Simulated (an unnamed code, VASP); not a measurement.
BN: VASP beside the unnamed code

POSCAR

```
BN
1.0
    0.0000000000      1.8048137558      1.8048137558
    1.8048137558      0.0000000000      1.8048137558
    1.8048137558      1.8048137558      0.0000000000
B N
1 1
Direct
    0.0000000000      0.0000000000      0.0000000000
    0.7500000000      0.7500000000      0.7500000000
```

Contents of INCAR.step1:

```
SYSTEM = BN
PREC = Accurate ; ENCUT = 1460
ISMEAR = 0 ; SIGMA = 0.05
LREAL = .False. ; LASPH = .True.
NELM = 120 ; NBANDS = 11
GGA = PE ; ALGO = Normal
EDIFF = 1E-5 ; LWAVE = .True.
LCHARG = .False. ; GGA_COMPAT = .False.
```

Contents of INCAR.step2:

```
SYSTEM = BN
PREC = Accurate ; ENCUT = 1460
EDIFF = 1E-6 ; ISMEAR = 0
SIGMA = 0.05 ; LREAL = .False.
LASPH = .True. ; NELM = 120
ALGO = Normal ; ISIF = 2
LWAVE = .False. ; LCHARG = .False.
METAGGA = R2SCAN ; LMIXTAU = .True.
NBANDS = 11 ; ISTART = 1
GGA_COMPAT = .False.
```

File KPOINTS:

```
Automatic mesh
0
Gamma
  12 12 12
  0 0 0
```

Input for the unnamed code:

```yaml
crystal:
  lattice:
    - [0.0, 1.8048137558, 1.8048137558]
    - [1.8048137558, 0.0, 1.8048137558]
    - [1.8048137558, 1.8048137558, 0.0]
  atoms:
    - { symbol: B, position: [0.0, 0.0, 0.0] }
    - { symbol: "N", position: [0.75, 0.75, 0.75] }
basis:
  ecutwfc: 500
kpoints:
  mp_grid: { grid: [12, 12, 12] }
hamiltonian:
  xc: r2scan
scf:
  occupations: { method: gaussian, width: 0.05 }
output:
  forces: true
  stress: true
  eigenvalues: true
```

Alike in both runs: task single point; functional r2SCAN; k mesh 12 × 12 × 12; occupations gaussian, width 0.05 eV; no spin polarisation.

|  | VASP | unnamed code |
| --- | --- | --- |
| version | VASP 6.6.1 | unnamed code |
| potentials or method | VASP PAW PBE potentials, release 64 (B_h, N_h) | scalar-relativistic, plane waves, PAW |
| plane-wave cutoff (eV) | 1460 | 500 |
| valence electrons in the cell | 8 | 8 |

The unnamed code gave:

- gap on the k mesh at the Fermi level (eV): 5.00
- least direct gap on the mesh (eV): 9.59
- pressure (GPa): 0.0

Task: What did VASP give for the same quantities?

Result: gap on the k mesh at the Fermi level (eV): 5.00; least direct gap on the mesh (eV): 9.57; pressure (GPa): -0.4.

VASP's potentials were made for PBE, not for r2SCAN. With one functional, cell and mesh, what is left measures potentials, basis and numerics.

Time and hardware:

|  | VASP | unnamed code |
| --- | --- | --- |
| wall time | not given | 0.91 s |
| run on | 1 core | 1 thread |
| processor | AMD EPYC 9R45 (Zen 5) | Intel Xeon 6975P-C (Granite Rapids) |
| launch command | `mpirun -np 1 vasp_std > vasp.out` | `dft run input.yaml --threads 1 --pin off --max-ram 2560MiB --backend cpu --events-out ev --progress --plain --runs-dir out` |

Each run was timed once on a host shared with other jobs, which can slow it. A time includes anything else that the run computed. The unnamed code was a development build.
